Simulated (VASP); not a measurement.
# HgTe (P1) in VASP: a series of runs

The runs below take HgTe through single point, with r2SCAN.

Everything below comes from runs of VASP 6.6.1. Logs are shortened: lines on timing, memory, paths and dates and some standing lists are left out, and cuts for length are marked.

## (1) The cell of the first run

The typed cell holds 6 atoms: a = 4.642 Å, b = 4.598 Å, c = 10.348 Å, α = 90.32°, β = 90.02°, γ = 120.17°.

## (2) Single point, r2SCAN

Contents of POSCAR:

```
HgTe
1.0
    4.6424429264      0.0059962511     -0.0007900577
   -2.3160285574      3.9718876761     -0.0128835687
   -0.0017688822     -0.0343290411     10.3483959056
Hg Te
3 3
Direct
    0.2920638526      0.2804832855     -0.0052256170
   -0.0067127915      0.6882725867      0.6532619996
    0.7269363640     -0.0221242107      0.3383654017
    0.4869528383      0.4755015998      0.4779970441
   -0.0017552248      0.5183156589      0.1756623985
    0.4991542618     -0.0173562254      0.8372897504
```

Contents of INCAR.step1:

```
SYSTEM = HgTe
PREC     = Accurate       ! precision mode
ENCUT    = 520            ! plane-wave cutoff, eV
ISMEAR   = 0              ! smearing method
SIGMA    = 0.02           ! smearing width, eV
LREAL    = .FALSE.        ! projectors in reciprocal space
LASPH    = .TRUE.         ! aspherical terms in the spheres
NELM     = 60             ! most SCF steps
NBANDS   = 36             ! bands
GGA      = PE             ! functional
ALGO     = Normal         ! electronic algorithm
EDIFF    = 1E-4           ! SCF threshold, eV
LWAVE    = .TRUE.         ! write WAVECAR
LCHARG   = .FALSE.        ! write CHGCAR
```

Contents of INCAR.step2:

```
SYSTEM = HgTe
PREC     = Accurate       ! precision mode
ENCUT    = 520            ! plane-wave cutoff, eV
EDIFF    = 1E-6           ! SCF threshold, eV
ISMEAR   = 0              ! smearing method
SIGMA    = 0.02           ! smearing width, eV
LREAL    = .FALSE.        ! projectors in reciprocal space
LASPH    = .TRUE.         ! aspherical terms in the spheres
NELM     = 60             ! most SCF steps
ALGO     = Normal         ! electronic algorithm
ISIF     = 2              ! what is computed and relaxed
LWAVE    = .FALSE.        ! write WAVECAR
LCHARG   = .FALSE.        ! write CHGCAR
METAGGA  = R2SCAN         ! meta-GGA
LMIXTAU  = .TRUE.       
NBANDS   = 36             ! bands
ISTART   = 1
```

Contents of KPOINTS:

```
regular mesh
0
G
  1 1 1
  0 0 0
```

Potentials or basis: VASP PAW PBE potentials, release 64 (Hg, Te).

On the command line:

```
$ cat potpaw_PBE.64/Hg/POTCAR potpaw_PBE.64/Te/POTCAR > POTCAR
$ cp INCAR.step1 INCAR
$ mpirun -np 1 vasp_gam > vasp.out
$ cp INCAR.step2 INCAR
$ mpirun -np 1 vasp_gam > vasp.out
```

OUTCAR:

```text
SYSTEM = HgTe
   PREC = Accurate
   ENCUT = 520
   EDIFF = 1E-6
   ISMEAR = 0
   LREAL = .FALSE.
   LASPH = .TRUE.
   NELM = 60
   ISIF = 2
   METAGGA = R2SCAN
   ISTART = 1

 ion  position               nearest neighbor table
   1  0.292  0.280  0.995-   6 2.60   5 2.84   6 3.31   5 3.44   5 3.59   6 3.60
   2  0.993  0.688  0.653-   4 2.73   6 2.78   4 3.43   6 3.46   4 3.66   6 3.72
   3  0.727  0.978  0.338-   4 2.47   5 2.74   4 3.33   5 3.39   5 3.39   4 3.41
   4  0.487  0.476  0.478-   3 2.47   2 2.73   3 3.33   3 3.41   2 3.43   2 3.66
   5  0.998  0.518  0.176-   3 2.74   1 2.84   3 3.39   3 3.39   1 3.44   1 3.59
   6  0.499  0.983  0.837-   1 2.60   2 2.78   1 3.31   2 3.46   1 3.60   2 3.72

  LATTYP: Found a triclinic cell.
 ALAT       =     8.0272337998
 B/A-ratio  =     0.5783370688
 C/A-ratio  =     1.2891680067
 COS(alpha) =     0.0003453970
 COS(beta)  =     0.0035965785
 COS(gamma) =     0.8687923703

  Lattice vectors:

 A1 = (   6.9688572954,   3.9838801783,  -0.0144636841)
 A2 = (   4.6424429264,   0.0059962511,  -0.0007900577)
 A3 = (   0.0017688822,   0.0343290411, -10.3483959056)

Analysis of symmetry for initial positions (statically):
=====================================================================
 Subroutine PRICEL returns:
 Original cell was already a primitive cell.

 Routine SETGRP: Setting up the symmetry group for a
 triclinic supercell.

 Subroutine GETGRP returns: Found  1 space group operations
 (whereof  1 operations were pure point group operations)
 out of a pool of  2 trial point group operations.

The static configuration has the point symmetry C_1 .

Analysis of symmetry for dynamics (positions and initial velocities):
=====================================================================
 Subroutine PRICEL returns:
 Original cell was already a primitive cell.

 Routine SETGRP: Setting up the symmetry group for a
 triclinic supercell.

 Subroutine GETGRP returns: Found  1 space group operations
 (whereof  1 operations were pure point group operations)
 out of a pool of  2 trial point group operations.

The dynamic configuration has the point symmetry C_1 .

 Subroutine INISYM returns: Found  1 space group operations
 (whereof  1 operations are pure point group operations),
 and found     1 'primitive' translations

----------------------------------------------------------------------------------------

                                     Primitive cell

  volume of cell :     190.9584

  direct lattice vectors                    reciprocal lattice vectors
     4.642442926  0.005996251 -0.000790058     0.215241799  0.125510093  0.000453150
    -2.316028557  3.971887676 -0.012883569    -0.000324806  0.251582767  0.000834527
    -0.001768882 -0.034329041 10.348395906     0.000016028  0.000322798  0.096634408

  length of vectors
     4.642446866  4.597830573 10.348452997     0.249162639  0.251584361  0.096634948

  position of ions in fractional coordinates (direct lattice)
     0.292063853  0.280483285  0.994774383
     0.993287208  0.688272587  0.653262000
     0.726936364  0.977875789  0.338365402
     0.486952838  0.475501600  0.477997044
     0.998244775  0.518315659  0.175662399
     0.499154262  0.982643775  0.837289750

  ion indices of the primitive-cell ions
   primitive index   ion index
                 1           1
                 2           2
                 3           3
                 4           4
                 5           5
                 6           6

----------------------------------------------------------------------------------------

 KPOINTS: regular mesh

Automatic generation of k-mesh.
 Grid dimensions read from file:
 generate k-points for:    1    1    1

 Generating k-lattice:

  Cartesian coordinates                     Fractional coordinates (reciprocal lattice)
     0.215241799  0.125510093  0.000453150     1.000000000 -0.000000000  0.000000000
    -0.000324806  0.251582767  0.000834527     0.000000000  1.000000000  0.000000000
     0.000016028  0.000322798  0.096634408     0.000000000  0.000000000  1.000000000

  Length of vectors
     0.249162639  0.251584361  0.096634948

  Shift w.r.t. Gamma in fractional coordinates (k-lattice)
     0.000000000  0.000000000  0.000000000

 Subroutine IBZKPT returns following result:
 ===========================================

 Found      1 irreducible k-points:

 Following reciprocal coordinates:
            Coordinates               Weight
  0.000000  0.000000  0.000000      1.000000
   k-points           NKPTS =      1   k-points in BZ     NKDIM =      1   number of bands    NBANDS=     36
   number of dos      NEDOS =    301   number of ions     NIONS =      6
   total plane-waves  NPLWV = 103680
   dimension x,y,z NGX =    36 NGY =   36 NGZ =   80
   dimension x,y,z NGXF=    72 NGYF=   72 NGZF=  160
   ions per type =               3   3
   NGX,Y,Z   is equivalent  to a cutoff of  12.89, 13.02, 12.85 a.u.
   NGXF,Y,Z  is equivalent  to a cutoff of  25.78, 26.03, 25.70 a.u.
 SYSTEM =  HgTe
   PREC   = accura    normal or accurate (medium, high low for compatibility)
   ISTART =      1    job   : 0-new  1-cont  2-samecut
   ICHARG =      0    charge: 1-file 2-atom 10-const
   ISPIN  =      1    spin polarized calculation?
   LNONCOLLINEAR =      F non collinear calculations
   LSORBIT =      F    spin-orbit coupling
   LASPH  =      T    aspherical Exc in radial PAW
   ENCUT  =  520.0 eV  38.22 Ry    6.18 a.u.   8.63  8.55 19.24*2*pi/ulx,y,z
   NELM   =     60;   NELMIN=  2; NELMDL=  0     # of ELM steps
   EDIFF  = 0.1E-05   stopping-criterion for ELM
   LREAL  =      F    real-space projection
   EDIFFG = 0.1E-04   stopping-criterion for IOM
   NSW    =      0    number of steps for IOM
   IBRION =     -1    ionic relax: 0-MD 1-quasi-New 2-CG
   NFREE  =      0    steps in history (QN), initial steepest desc. (CG)
   ISIF   =      2    stress and relaxation
   ISYM   =      2    0-nonsym 1-usesym 2-fastsym
   POTIM  = 0.5000    time-step for ionic-motion
   TEBEG  =    0.0;   TEEND  =   0.0 temperature during run
   PSTRESS=    0.0 pullay stress
   NELECT =      54.0000    total number of electrons
   NUPDOWN=      -1.0000    fix difference up-down
   EMIN   =  10.00;   EMAX   =-10.00  energy-range for DOS
   EFERMI =   0.00;   METHOD = LEGACY
   ISMEAR =     0;   SIGMA  =   0.02  broadening in eV -4-tet -1-fermi 0-gaus
   EFERMI_NEDOS =   21; number of points for ismear=-14 and -15
   IALGO  =     38    algorithm
   IMIX   =      4    mixing-type and parameters
     AMIX     =   0.40;   BMIX     =  1.00
     AMIX_MAG =   1.60;   BMIX_MAG =  1.00
  volume/ion in A,a.u.               =      31.83       214.78
  Fermi-wavevector in a.u.,A,eV,Ry     =   1.074550  2.030605 15.710064  1.154657
  Thomas-Fermi vector in A             =   2.210381
   LORBIT       =      0    0 simple, 1 ext, 2 COOP (PROOUT), +10 PAW based schemes
   METAGGA = R2SCAN    functional components
   LHFCALC =     F    Hartree Fock is set to
   AEXX    =    0.0000 exact exchange contribution
   IVDW    =     0    specifies the selected vdW correction
   LEPSILON=     F    determine dielectric tensor
   LRPA    =     F    only Hartree local field effects (RPA)
 non-spin polarized calculation
 Gauss-broadening in eV      SIGMA  =   0.02
  energy-cutoff  :      520.00
  volume of cell :      190.96
 maximum number of plane-waves:      2584
 NGX is ok and might be reduce to    36
   NGX = 17   NGY = 17   NGZ = 39

 number of electron      53.9999998 magnetization

 Free energy of the ion-electron system (eV)
  ---------------------------------------------------
  ext. energy  EPLUGINS =         0.00000000
  ---------------------------------------------------
  free energy    TOTEN  =      -212.30412493 eV

  energy without entropy =     -212.30412493  energy(sigma->0) =     -212.30412493

 E-fermi :   3.8480     XC(G=0):  -9.5104

 val. band max:        3.7367636661   @ k =   0.0000   0.0000   0.0000
 cond. band min:       4.7390824764   @ k =   0.0000   0.0000   0.0000
 fundamental gap:      1.0023188103
 Fermi energy:         3.8479808442

 k-point     1 :       0.0000    0.0000    0.0000
  band No.  band energies     occupation
      1      -8.7564      2.00000
      2      -7.7882      2.00000
      3      -7.2305      2.00000
      4      -4.7489      2.00000
      5      -4.5938      2.00000
      6      -4.5323      2.00000
[... 28 lines left out ...]
     35       8.2928      0.00000
     36       8.8168      0.00000

------------------------ aborting loop because EDIFF is reached ----------------------------------------

  FORCE on cell =-STRESS in cart. coord.  units (eV):
  Direction    XX          YY          ZZ          XY          YZ          ZX
  --------------------------------------------------------------------------------------
  -------------------------------------------------------------------------------------
  Total       26.5848407     27.3355425     17.7959145     -0.4806724     -1.6212220     -0.4944646
  in kB      223.0519052    229.3504374    149.3111312     -4.0329337    -13.6023631     -4.1486527
  external PRESSURE =     200.5711579 kB  Pullay stress =       0.0000000 kB

 VOLUME and BASIS-vectors are now :
 -----------------------------------------------------------------------------
  energy-cutoff  :      520.00
  volume of cell :      190.96
      direct lattice vectors                 reciprocal lattice vectors
     4.642442926  0.005996251 -0.000790058     0.215241799  0.125510093  0.000453150
    -2.316028557  3.971887676 -0.012883569    -0.000324806  0.251582767  0.000834527
    -0.001768882 -0.034329041 10.348395906     0.000016028  0.000322798  0.096634408

 POSITION                                       TOTAL-FORCE (eV/Angst)
 -----------------------------------------------------------------------------------
      0.70452      1.08165     10.29047        -1.175305      0.138666      1.401578
      3.01606      2.71727      6.75056        -0.050079      0.431791      0.440414
      1.10937      3.87676      3.48837         0.557797      2.074086     -2.059608
      1.15853      1.87515      4.93999        -0.107288     -1.243024      1.659185
      3.43355      2.05865      1.81036         0.613744     -1.078205     -0.176834
      0.03998      3.87720      8.65155         0.161131     -0.323314     -1.264734
 -----------------------------------------------------------------------------------
    total drift:                               -0.000076      0.000192      0.000339

  FREE ENERGIE OF THE ION-ELECTRON SYSTEM (eV)
  ---------------------------------------------------
  free  energy   TOTEN  =      -212.3041249307 eV

  energy  without entropy=     -212.3041249307  energy(sigma->0) =     -212.30412493
```

Wall time 80 s (1 thread of Intel Xeon 6975P-C, shared host); peak memory 0.31 GiB.

What came out:

| Quantity | Value |
| --- | --- |
| Free energy | -212.3041 eV |
| Pressure | 20.1 GPa |
| Largest force | 2.976 eV/Å |
| Band gap on the k mesh | 1.00 eV |

Forces in eV/Å, atoms in the order of the input:
```
Hg  -1.175  0.139  1.402
Hg  -0.050  0.432  0.440
Hg   0.558  2.074 -2.060
Te  -0.107 -1.243  1.659
Te   0.614 -1.078 -0.177
Te   0.161 -0.323 -1.265
```

Levels at points of the mesh, in eV from the valence-band top:
| k point | band 23 | band 24 | band 25 | band 26 | band 27 | band 28 | band 29 | band 30 | band 31 | band 32 |
| --- | --- | --- | --- | --- | --- | --- | --- | --- | --- | --- |
| (0.00, 0.00, 0.00) | -1.38 | -1.17 | -0.20 | -0.07 | 0.00 | 1.00 | 2.19 | 2.55 | 2.95 | 3.35 |

Caveat: the k points lie up to 1.58 Å⁻¹ apart; the PAW data sets were made with another functional, which shifts forces and pressure a little; spin-orbit coupling is left out, which moves the levels of the heavy elements. r2SCAN opens gaps a little over a GGA but as a rule still falls short of measured ones.

## (3) Single point, r2SCAN

POSCAR is that of step 2.

Contents of INCAR.step1:

```
PREC     = Accurate       # precision mode
ENCUT    = 520            # plane-wave cutoff, eV
ISMEAR   = 0              # smearing method
SIGMA    = 0.02           # smearing width, eV
LREAL    = False          # projectors in reciprocal space
LASPH    = True           # aspherical terms in the spheres
NELM     = 60             # most SCF steps
NBANDS   = 36             # bands
GGA      = PE             # functional
ALGO     = Normal         # electronic algorithm
EDIFF    = 1E-4           # SCF threshold, eV
LWAVE    = True           # write WAVECAR
LCHARG   = False          # write CHGCAR
```

Contents of INCAR.step2:

```
PREC     = Accurate       # precision mode
ENCUT    = 520            # plane-wave cutoff, eV
EDIFF    = 1E-7           # SCF threshold, eV
ISMEAR   = 0              # smearing method
SIGMA    = 0.02           # smearing width, eV
LREAL    = False          # projectors in reciprocal space
LASPH    = True           # aspherical terms in the spheres
NELM     = 60             # most SCF steps
ALGO     = Normal         # electronic algorithm
ISIF     = 2              # what is computed and relaxed
LWAVE    = False          # write WAVECAR
LCHARG   = False          # write CHGCAR
METAGGA  = R2SCAN         # meta-GGA
LMIXTAU  = True         
NBANDS   = 36             # bands
ISTART   = 1
```

Contents of KPOINTS:

```
regular mesh
0
Gamma
  2 2 1
```

Potentials or basis: VASP PAW PBE potentials, release 64 (Hg, Te).

On the command line:

```
$ cat potpaw_PBE.64/Hg/POTCAR potpaw_PBE.64/Te/POTCAR > POTCAR
$ cp INCAR.step1 INCAR
$ mpirun -np 1 vasp_std > vasp.out
$ cp INCAR.step2 INCAR
$ mpirun -np 1 vasp_std > vasp.out
```

Run time: 2.5 min. Hardware: 1 thread of Intel Xeon 6975P-C, shared host; peak memory 0.33 GiB.

The run converged. Its results:

| Item | Value |
| --- | --- |
| Free energy | -223.5904 eV |
| Pressure | 4.8 GPa |
| Largest force | 2.725 eV/Å |
| Band gap on the k mesh | 0.64 eV, indirect (least direct gap 1.18 eV) |

Forces in eV/Å, atoms in the order of the input:
```
Hg  -0.888  0.708  0.977
Hg   0.288 -0.090  0.340
Hg  -0.241  2.093 -1.727
Te   0.008 -1.614  1.731
Te   0.550 -0.705 -0.375
Te   0.284 -0.392 -0.944
```

Stress tensor (GPa, compression positive):
```
 4.39 -0.52 -0.59
-0.52  7.44 -2.21
-0.59 -2.21  2.67
```

Levels at points of the mesh, in eV from the valence-band top:
```csv
k point,band 24,band 25,band 26,band 27,band 28,band 29,band 30,band 31
"(0.00, 0.00, 0.00)",-1.10,-0.21,-0.07,0.00,1.18,2.48,2.83,3.33
"(0.50, 0.00, 0.00)",-1.94,-1.14,-0.90,-0.72,0.64,1.95,2.19,3.15
"(0.00, 0.50, 0.00)",-2.17,-1.36,-1.00,-0.62,1.05,1.89,2.09,3.06
"(0.50, 0.50, 0.00)",-2.00,-1.25,-0.99,-0.71,0.92,1.89,2.29,3.16
```

Caveat: the k points lie up to 0.79 Å⁻¹ apart; the PAW data sets were made with another functional, which shifts forces and pressure a little; spin-orbit coupling is left out, which moves the levels of the heavy elements.

(Part 1 of 2 ends here.)
